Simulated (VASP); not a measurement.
## Mo: single point with PBEsol+D4

Mo:

```
Mo
1.0
    -1.55836    1.55836    1.55836
     1.55836   -1.55836    1.55836
     1.55836    1.55836   -1.55836
Mo
1
Direct
  0.00000 0.00000 0.00000
```

* Program: VASP 6.6.1
* Task: single point
* Functional: PBEsol
* Dispersion: D4
* Potentials or basis: VASP PAW PBE potentials, release 64 (Mo_sv)
* Cutoff: 500 eV
* k mesh: 18 × 18 × 18
* Occupations: gaussian, width 0.1 eV
* Spin: no spin polarisation

```
Pressure                   : 0.6 GPa
Band gap on the k mesh     : zero (bands 7 and 8 overlap by 5.63 eV)
Dispersion energy per atom : -0.366 eV
```

Levels at points of the mesh, in eV from the Fermi level:
```
           k point  band 3  band 4  band 5  band 6  band 7  band 8  band 9  band 10  band 11  band 12
(0.00, 0.00, 0.00)  -34.43  -34.43   -7.41   -1.45   -1.45   -1.45    1.68     1.68    14.83    14.83
(0.50, 0.00, 0.00)  -34.93  -34.45   -5.57   -3.59    1.71    1.74    2.39     4.99    11.97    12.12
(0.50, 0.50, 0.50)  -35.50  -35.50   -5.74   -5.74    4.17    4.17    4.17     9.25     9.25     9.25
```

It used 22 s of CPU time on 1 thread of Intel Xeon 8481C (shared host).

Caveat: the PAW data sets were made with another functional, which shifts forces and pressure a little.
